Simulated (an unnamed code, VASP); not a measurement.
**HfO2: VASP beside the unnamed code**

```
CELL_PARAMETERS angstrom
4.88037 0.00000 0.00000
0.00000 4.88037 0.00000
0.00000 0.00000 3.23768
ATOMIC_POSITIONS crystal
Hf 0.00000 0.00000 0.00000
Hf 0.50000 0.50000 0.50000
O 0.19482 0.80518 0.50000
O 0.30518 0.30518 0.00000
O 0.69482 0.69482 0.00000
O 0.80518 0.19482 0.50000
```

Alike in both runs: functional PBE; k mesh 6 × 6 × 8; occupations gaussian, width 0.02 eV; no spin polarisation.

The unnamed code relaxed the structure, and its values are those at the end. VASP's run is a single point on that final structure, the one shown.

|  | VASP | unnamed code |
| --- | --- | --- |
| version | VASP 6.6.1 | unnamed code |
| potentials or method | VASP PAW PBE potentials, release 64 (Hf_pv, O) | scalar-relativistic, plane waves, PAW |
| plane-wave cutoff (eV) | 520 | 420 |
| valence electrons in the cell | 44 | 76 |

```tsv
	VASP	unnamed code	unnamed code less VASP
gap on the k mesh at the Fermi level (eV)	3.84	3.90	+0.059
least direct gap on the mesh (eV)	3.84	3.90	+0.059
pressure (GPa)	-2.7	0.0	+2.75
rms of the force components (eV/Å)	0.024	0.001	-0.0235
```

VASP's potentials hold 44 valence electrons a cell and the unnamed code's 76, so a difference there can come from the potentials and not from the codes.

Neither program's run includes spin-orbit coupling.

Time and hardware:

- unnamed code: 53 s of wall time on 1 thread of an Arm Neoverse V1, started by `dft run input.yaml --threads 1 --pin off --max-ram 2560MiB --backend cpu --events-out ev --progress --plain --runs-dir out`.

Each time is that of a single run on a host shared with other jobs, which can slow it. The unnamed code's time covers its whole relaxation, of 5 steps. The unnamed code was a development build. These times show the scale of the cost.
